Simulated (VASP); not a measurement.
# AlN in VASP: a series of runs, part 2 of 2

VASP 6.6.1. Earlier steps stand in the parts before.

## 3. Single point, PBE+D3(BJ) (layers slid over each other)

INCAR

```
ALGO     = Normal         # electronic algorithm
DIPOL    = 0.5 0.5 0.380
EDIFF    = 1E-6           # SCF threshold, eV
ENCUT    = 520            # plane-wave cutoff, eV
GGA      = PE             # functional
GGA_COMPAT= F            
IDIPOL   = 3            
ISIF     = 2              # what is computed and relaxed
ISMEAR   = 0              # smearing method
IVDW     = 12             # dispersion correction
LASPH    = T              # aspherical terms in the spheres
LCHARG   = F              # write CHGCAR
LDIPOL   = T            
LREAL    = F              # projectors in reciprocal space
LWAVE    = F              # write WAVECAR
NBANDS   = 16             # bands
NELM     = 120            # most SCF steps
NELMDL   = -8           
PREC     = Accurate       # precision mode
SIGMA    = 0.05           # smearing width, eV
```

KPOINTS

```
k-points
0
Gamma
  9 9 1
```

POSCAR

```
AlN
1.0
    3.1210850460      0.0000000000      0.0000000000
   -1.5605425230      2.7029389372      0.0000000000
    0.0000000000      0.0000000000     17.5000000000
Al N
2 2
Direct
    0.3333333333      0.6666666667      0.2571428571
    0.6666666667      0.6666666667      0.5028571429
    0.6666666667      0.3333333333      0.2571428571
    1.0000000000      0.3333333333      0.5028571429
```

Potentials or basis: VASP PAW PBE potentials, release 64 (Al, N).

On the command line:

```
cat potpaw_PBE.64/Al/POTCAR potpaw_PBE.64/N/POTCAR > POTCAR
mpirun -np 1 vasp_std > vasp.out
```

OUTCAR:

```text
EDIFF = 1E-6
   ENCUT = 520
   GGA = PE
   ISIF = 2
   ISMEAR = 0
   IVDW = 12
   LASPH = T
   LREAL = F
   NELM = 120
   NELMDL = -8
   PREC = Accurate
 IVDW          = 12

 ion  position               nearest neighbor table
   1  0.333  0.667  0.257-   3 1.80   3 1.80   3 1.80
   2  0.667  0.667  0.503-   4 1.80   4 1.80   4 1.80
   3  0.667  0.333  0.257-   1 1.80   1 1.80   1 1.80
   4  0.000  0.333  0.503-   2 1.80   2 1.80   2 1.80

  LATTYP: Found a hexagonal cell.
 ALAT       =     3.1210850460
 C/A-ratio  =     5.6070243976

  Lattice vectors:

 A1 = (   3.1210850460,   0.0000000000,   0.0000000000)
 A2 = (  -1.5605425230,   2.7029389372,   0.0000000000)
 A3 = (   0.0000000000,   0.0000000000,  17.5000000000)

Analysis of symmetry for initial positions (statically):
=====================================================================
 Subroutine PRICEL returns:
 Original cell was already a primitive cell.

 Routine SETGRP: Setting up the symmetry group for a
 hexagonal supercell.

 Subroutine GETGRP returns: Found  2 space group operations
 (whereof  1 operations were pure point group operations)
 out of a pool of 24 trial point group operations.

[... 182 lines left out ...]
      3      -4.6470      2.00000
      4      -4.0988      2.00000
      5      -2.8102      2.00000
      6      -2.8089      2.00000
[... 433 lines left out ...]
      3      -6.4014      2.00000
      4      -6.3694      2.00000
      5      -4.8842      2.00000
      6      -4.8508      2.00000
[... 8 lines left out ...]
     15       7.1246      0.00000
     16       7.6856      0.00000

 [... further k-points ...]

------------------------ aborting loop because EDIFF is reached ----------------------------------------

 vacuum level on the upper side and lower side of the slab       (xc-potential included)        -0.109        -0.109

 Edisp (eV)   -0.46997

 E8    (eV) :    -0.1869

  FORCE on cell =-STRESS in cart. coord.  units (eV):
  Direction    XX          YY          ZZ          XY          YZ          ZX
  --------------------------------------------------------------------------------------
  -------------------------------------------------------------------------------------
  Total      -0.06441    -0.13676    -0.40199     0.00000     0.00000     0.08490
  in kB      -0.69900    -1.48421    -4.36260     0.00000     0.00000     0.92139
  external pressure =       -2.18 kB  Pullay stress =        0.00 kB

 VOLUME and BASIS-vectors are now :
 -----------------------------------------------------------------------------
  energy-cutoff  :      520.00
  volume of cell :      147.63
      direct lattice vectors                 reciprocal lattice vectors
     3.121085046  0.000000000  0.000000000     0.320401394  0.184983831  0.000000000
    -1.560542523  2.702938937  0.000000000     0.000000000  0.369967662  0.000000000
     0.000000000  0.000000000 17.500000000     0.000000000  0.000000000  0.057142857

 POSITION                                       TOTAL-FORCE (eV/Angst)
 -----------------------------------------------------------------------------------
     -0.00000      1.80196      4.50000        -0.006698     -0.006856      0.086621
      1.04036      1.80196      8.80000         0.006698     -0.006856     -0.086621
      1.56054      0.90098      4.50000        -0.013011      0.006856     -0.000768
     -0.52018      0.90098      8.80000         0.013011      0.006856      0.000768
 -----------------------------------------------------------------------------------
    total drift:                               -0.000001     -0.000049     -0.000019

  FREE ENERGIE OF THE ION-ELECTRON SYSTEM (eV)
  ---------------------------------------------------
  free  energy   TOTEN  =       -28.2193272717 eV

  energy  without entropy=      -28.2193272717  energy(sigma->0) =      -28.21932727

 vacuum level on the upper side and lower side of the slab         3.134         3.135
```

OSZICAR:

```text
N       E                     dE             d eps       ncg     rms          rms(c)
DAV:   1     0.937209952287E+02    0.93721E+02   -0.56729E+03   800   0.749E+02
DAV:   2    -0.203087992400E+02   -0.11403E+03   -0.10255E+03  1232   0.171E+02
DAV:   3    -0.351106566868E+02   -0.14802E+02   -0.14643E+02  1016   0.687E+01
[... 15 lines left out ...]
DAV:  19    -0.277492523706E+02   -0.29879E-03   -0.30577E-05   952   0.261E-02    0.945E-03
DAV:  20    -0.277493119488E+02   -0.59578E-04   -0.32359E-06   928   0.854E-03    0.155E-03
DAV:  21    -0.277493527816E+02   -0.40833E-04   -0.44442E-06   896   0.808E-03    0.187E-03
DAV:  22    -0.277493544995E+02   -0.17179E-05   -0.25539E-07   712   0.316E-03    0.224E-04
DAV:  23    -0.277493547562E+02   -0.25668E-06   -0.44053E-08   760   0.135E-03
   1 F= -.28219327E+02 E0= -.28219327E+02  d E =-.262778E-11
```

stdout:

```text
POSCAR found type information on POSCAR AlN
 POSCAR found :  2 types and       4 ions
 scaLAPACK will be used
 LDA part: xc-table for (Slater+PW92), standard interpolation
 POSCAR, INCAR and KPOINTS ok, starting setup
 FFT: planning ... GRIDC
 FFT: planning ... GRID_SOFT
 FFT: planning ... GRID
 WAVECAR not read
 entering main loop
```

It took 82 s on 1 thread of Intel Xeon Platinum 8488C (Sapphire Rapids), shared host; peak memory 0.28 GiB.

What came out:

| Property | Result |
| --- | --- |
| Free energy | -28.2193 eV |
| Largest force | 0.087 eV/Å |
| Band gap on the k mesh | 2.49 eV (least direct gap 3.24 eV) |
| Dispersion energy per atom | -0.117 eV |

Forces on the atoms (eV/Å):
```
Al  -0.007 -0.007  0.087
Al   0.007 -0.007 -0.087
N   -0.013  0.007 -0.001
N    0.013  0.007  0.001
```

Caveat: the cell differs from its parent crystal (layers slid over each other).
